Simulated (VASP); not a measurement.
# Sn2I7 (a cell with a defect) in VASP: single point with PBE

Aim: the single point of Sn2I7 (a cell with a defect) with PBE.

All numbers are computed with VASP 6.6.1; they aren't measurements. Logs are shortened: lines on timing, memory, paths and dates and some standing lists are left out, and cuts for length are marked.

## 1. The cell of the first run

The cell holds a defect, 9 atoms: a = 6.063 Å, b = 6.063 Å, c = 12.126 Å, α = 90.00°, β = 90.00°, γ = 90.00°.

## 2. Single point, PBE

Input file INCAR:

```
SYSTEM = Sn2I7
PREC = Accurate
ENCUT = 400
EDIFF = 1E-6
ISMEAR = 0
SIGMA = 0.1
LREAL = .False.
LASPH = .True.
NELM = 120
ALGO = Normal
ISIF = 2
LWAVE = .False.
LCHARG = .False.
GGA = PE
NBANDS = 48
GGA_COMPAT = .False.
```

Input file KPOINTS:

```
regular mesh
0
Gamma
  2 2 1
  0 0 0
```

Input file POSCAR:

```
Sn2I7
1.0
    6.0629160000      0.0000000000      0.0000000000
    0.0000000000      6.0629160000      0.0000000000
    0.0000000000      0.0000000000     12.1258320000
Sn I
2 7
Direct
   -0.1156506209      0.1157477689      0.0767178698
    0.0167846627     -0.0168430504      0.4966546625
    0.6783981503      0.6954574334      0.1140278869
    0.2549220540      0.7449466560      0.3518438982
    0.7560653982      0.2438513085      0.3667669979
    0.2811902721      0.2278685702      0.6274851903
    0.7720674342      0.7188138513      0.6275162809
    0.3046524148      0.3216750818      1.1140567509
    0.7867725695      0.2134984222      0.8604734092
```

Potentials or basis: VASP PAW PBE potentials, release 64 (Sn_d, I).

Launch:

```bash
> cat potpaw_PBE.64/Sn_d/POTCAR potpaw_PBE.64/I/POTCAR > POTCAR
> mpirun -np 1 vasp_std > vasp.out
```

OUTCAR:

```text
SYSTEM = Sn2I7
   PREC = Accurate
   ENCUT = 400
   EDIFF = 1E-6
   ISMEAR = 0
   LREAL = .False.
   LASPH = .True.
   NELM = 120
   ISIF = 2
   GGA = PE

 ion  position               nearest neighbor table
   1  0.884  0.116  0.077-   9 2.75   3 2.87   8 2.87
   2  0.017  0.983  0.497-   4 2.69   6 2.70   7 2.70   5 2.73
   3  0.678  0.695  0.114-   1 2.87   8 3.20
   4  0.255  0.745  0.352-   2 2.69
   5  0.756  0.244  0.367-   2 2.73
   6  0.281  0.228  0.627-   2 2.70
   7  0.772  0.719  0.628-   2 2.70
   8  0.305  0.322  0.114-   1 2.87   3 3.20
   9  0.787  0.213  0.860-   1 2.75

  LATTYP: Found a simple tetragonal cell.
 ALAT       =     6.0629160000
 C/A-ratio  =     2.0000000000

  Lattice vectors:

 A1 = (   6.0629160000,   0.0000000000,   0.0000000000)
 A2 = (   0.0000000000,   6.0629160000,   0.0000000000)
 A3 = (   0.0000000000,   0.0000000000,  12.1258320000)

Analysis of symmetry for initial positions (statically):
=====================================================================
 Subroutine PRICEL returns:
 Original cell was already a primitive cell.

 Routine SETGRP: Setting up the symmetry group for a
 simple tetragonal supercell.

 Subroutine GETGRP returns: Found  1 space group operations
 (whereof  1 operations were pure point group operations)
 out of a pool of 16 trial point group operations.

The static configuration has the point symmetry C_1 .

Analysis of symmetry for dynamics (positions and initial velocities):
=====================================================================
 Subroutine PRICEL returns:
 Original cell was already a primitive cell.

 Routine SETGRP: Setting up the symmetry group for a
 simple tetragonal supercell.

 Subroutine GETGRP returns: Found  1 space group operations
 (whereof  1 operations were pure point group operations)
 out of a pool of 16 trial point group operations.

The dynamic configuration has the point symmetry C_1 .

 Subroutine INISYM returns: Found  1 space group operations
 (whereof  1 operations are pure point group operations),
 and found     1 'primitive' translations

----------------------------------------------------------------------------------------

                                     Primitive cell

  volume of cell :     445.7329

  direct lattice vectors                    reciprocal lattice vectors
[... 85 lines left out ...]
   NFREE  =      0    steps in history (QN), initial steepest desc. (CG)
   ISIF   =      2    stress and relaxation
   ISYM   =      2    0-nonsym 1-usesym 2-fastsym
   POTIM  = 0.5000    time-step for ionic-motion
   TEBEG  =    0.0;   TEEND  =   0.0 temperature during run
   PSTRESS=    0.0 pullay stress
   NELECT =      77.0000    total number of electrons
   NUPDOWN=      -1.0000    fix difference up-down
   EMIN   =  10.00;   EMAX   =-10.00  energy-range for DOS
   EFERMI =   0.00;   METHOD = LEGACY
   ISMEAR =     0;   SIGMA  =   0.10  broadening in eV -4-tet -1-fermi 0-gaus
   EFERMI_NEDOS =   21; number of points for ismear=-14 and -15
   IALGO  =     38    algorithm
   IMIX   =      4    mixing-type and parameters
     AMIX     =   0.40;   BMIX     =  1.00
     AMIX_MAG =   1.60;   BMIX_MAG =  1.00
  volume/ion in A,a.u.               =      49.53       334.22
  Fermi-wavevector in a.u.,A,eV,Ry     =   0.911759  1.722975 11.310591  0.831305
  Thomas-Fermi vector in A             =   2.036076
   LORBIT       =      0    0 simple, 1 ext, 2 COOP (PROOUT), +10 PAW based schemes
   GGA     = PE    functional components
   LHFCALC =     F    Hartree Fock is set to
   AEXX    =    0.0000 exact exchange contribution
   IVDW    =     0    specifies the selected vdW correction
   LEPSILON=     F    determine dielectric tensor
   LRPA    =     F    only Hartree local field effects (RPA)
 non-spin polarized calculation
 Gauss-broadening in eV      SIGMA  =   0.10
  energy-cutoff  :      400.00
  volume of cell :      445.73
 maximum number of plane-waves:      8144
 NGX is ok and might be reduce to    40
   NGX = 19   NGY = 19   NGZ = 39

 number of electron      76.9999978 magnetization

 Free energy of the ion-electron system (eV)
  ---------------------------------------------------
  ext. energy  EPLUGINS =         0.00000000
  ---------------------------------------------------
  free energy    TOTEN  =       -20.94983104 eV

  energy without entropy =      -20.94983104  energy(sigma->0) =      -20.94983104

 E-fermi :   1.5968     XC(G=0):  -7.1782

 val. band max:        1.0562802693   @ k =   0.5000   0.5000   0.0000
 cond. band min:       2.1986066778   @ k =   0.0000   0.5000   0.0000
 fundamental gap:      1.1423264086
 Fermi energy:         1.5967872567

 k-point     1 :       0.0000    0.0000    0.0000
  band No.  band energies     occupation
      1     -20.4655      2.00000
      2     -20.4615      2.00000
      3     -20.4590      2.00000
      4     -20.4067      2.00000
      5     -20.4003      2.00000
      6     -20.1173      2.00000
[... 193 lines left out ...]
     47       6.9676      0.00000
     48       7.7310      0.00000

------------------------ aborting loop because EDIFF is reached ----------------------------------------

  FORCE on cell =-STRESS in cart. coord.  units (eV):
  Direction    XX          YY          ZZ          XY          YZ          ZX
  --------------------------------------------------------------------------------------
  -------------------------------------------------------------------------------------
  Total        2.8207378      2.8206930      1.9474316      0.4973241      0.7547758     -0.7538043
  in kB       10.1390824     10.1389215      7.0000017      1.7876210      2.7130257     -2.7095337
  external PRESSURE =       9.0926685 kB  Pullay stress =       0.0000000 kB

 VOLUME and BASIS-vectors are now :
 -----------------------------------------------------------------------------
  energy-cutoff  :      400.00
  volume of cell :      445.73
      direct lattice vectors                 reciprocal lattice vectors
     6.062916000  0.000000000  0.000000000     0.164937136  0.000000000  0.000000000
     0.000000000  6.062916000  0.000000000     0.000000000  0.164937136  0.000000000
     0.000000000  0.000000000 12.125832000     0.000000000  0.000000000  0.082468568

 POSITION                                       TOTAL-FORCE (eV/Angst)
 -----------------------------------------------------------------------------------
      5.36174      0.70177      0.93027         0.004782     -0.004763      0.001256
      0.10176      5.96080      6.02235        -0.000198      0.000167      0.004560
      4.11307      4.21650      1.38268         0.000445      0.001820      0.000687
      1.54557      4.51655      4.26640        -0.000148      0.000294     -0.001329
      4.58396      1.47845      4.44735        -0.001891      0.001916     -0.003677
      1.70483      1.38155      7.60878        -0.001188     -0.000983      0.000427
      4.68098      4.35811      7.60916         0.001162      0.001190      0.000474
      1.84708      1.95029      1.38303        -0.001802     -0.000428      0.000590
      4.77014      1.29442     10.43396        -0.001162      0.000786     -0.002989
 -----------------------------------------------------------------------------------
    total drift:                                0.000686     -0.000703     -0.002082

  FREE ENERGIE OF THE ION-ELECTRON SYSTEM (eV)
  ---------------------------------------------------
  free  energy   TOTEN  =       -20.9498310416 eV

  energy  without entropy=      -20.9498310416  energy(sigma->0) =      -20.94983104
```

OSZICAR:

```text
N       E                     dE             d eps       ncg     rms          rms(c)
DAV:   1     0.572925266910E+03    0.57293E+03   -0.27123E+04   392   0.118E+03
DAV:   2     0.511806920916E+02   -0.52174E+03   -0.50542E+03   424   0.273E+02
DAV:   3    -0.184284450896E+02   -0.69609E+02   -0.68594E+02   472   0.122E+02
DAV:   4    -0.216286749413E+02   -0.32002E+01   -0.31886E+01   480   0.298E+01
DAV:   5    -0.217304209392E+02   -0.10175E+00   -0.10174E+00   512   0.527E+00    0.103E+01
DAV:   6    -0.210481754640E+02    0.68225E+00   -0.77292E-01   544   0.643E+00    0.703E+00
DAV:   7    -0.209710760568E+02    0.77099E-01   -0.97444E-01   528   0.434E+00    0.926E-01
DAV:   8    -0.209469973035E+02    0.24079E-01   -0.16612E-01   424   0.252E+00    0.922E-01
DAV:   9    -0.209486569504E+02   -0.16596E-02   -0.14276E-02   472   0.443E-01    0.493E-01
DAV:  10    -0.209494876398E+02   -0.83069E-03   -0.11971E-03   472   0.159E-01    0.211E-01
DAV:  11    -0.209497697046E+02   -0.28206E-03   -0.70982E-04   464   0.134E-01    0.514E-02
DAV:  12    -0.209498034070E+02   -0.33702E-04   -0.61319E-05   448   0.345E-02    0.328E-02
DAV:  13    -0.209498276148E+02   -0.24208E-04   -0.34997E-05   432   0.280E-02    0.148E-02
DAV:  14    -0.209498311486E+02   -0.35337E-05   -0.52280E-06   456   0.102E-02    0.187E-02
DAV:  15    -0.209498310416E+02    0.10700E-06   -0.80132E-07   272   0.510E-03
   1 F= -.20949831E+02 E0= -.20949831E+02  d E =-.323932E-14
```

stdout:

```text
POSCAR found type information on POSCAR SnI
 POSCAR found :  2 types and       9 ions
 scaLAPACK will be used
 LDA part: xc-table for (Slater+PW92), standard interpolation
 POSCAR, INCAR and KPOINTS ok, starting setup
 FFT: planning ... GRIDC
 FFT: planning ... GRID_SOFT
 FFT: planning ... GRID
 WAVECAR not read
 entering main loop
```

It took 92 s on 1 thread of Intel Xeon 8481C, shared host; peak memory 0.35 GiB.

Results:

| Property | Result |
| --- | --- |
| Free energy | -20.9498 eV |
| Pressure | 0.9 GPa |
| Largest force | 0.007 eV/Å |
| Band gap on the k mesh | zero (an odd number of electrons rules out a gap without spin polarisation) |

Forces in eV/Å, atoms in the order of the input:
```
Sn   0.005 -0.005  0.001
Sn   0.000  0.000  0.005
I    0.000  0.002  0.001
I    0.000  0.000 -0.001
I   -0.002  0.002 -0.004
I   -0.001 -0.001  0.000
I    0.001  0.001  0.000
I   -0.002  0.000  0.001
I   -0.001  0.001 -0.003
```

Stress tensor (GPa, compression positive):
```
 1.01  0.18 -0.27
 0.18  1.01  0.27
-0.27  0.27  0.70
```

Levels at points of the mesh, in eV from the Fermi level:
| k point | band 34 | band 35 | band 36 | band 37 | band 38 | band 39 | band 40 | band 41 | band 42 | band 43 |
| --- | --- | --- | --- | --- | --- | --- | --- | --- | --- | --- |
| (0.00, 0.00, 0.00) | -1.15 | -1.08 | -0.97 | -0.93 | -0.77 | -0.73 | 0.77 | 1.52 | 3.08 | 3.30 |
| (0.50, 0.00, 0.00) | -1.20 | -1.17 | -1.03 | -0.93 | -0.71 | 0.60 | 1.29 | 2.32 | 3.24 | 3.41 |
| (0.00, 0.50, 0.00) | -1.20 | -1.17 | -1.03 | -0.93 | -0.71 | 0.60 | 1.29 | 2.32 | 3.24 | 3.41 |
| (0.50, 0.50, 0.00) | -0.88 | -0.75 | -0.74 | -0.61 | -0.56 | -0.54 | 0.74 | 2.24 | 3.31 | 3.51 |

Caveat: the k points lie up to 0.52 Å⁻¹ apart, too coarse for converged energies and pressures of a metal; spin-orbit coupling is left out, which moves the levels of the heavy elements; an odd number of electrons without spin polarisation forces a metal; a magnetic or distorted state may lie lower.

The gap in the log of VASP goes by the Fermi energy; the results here count the filled bands.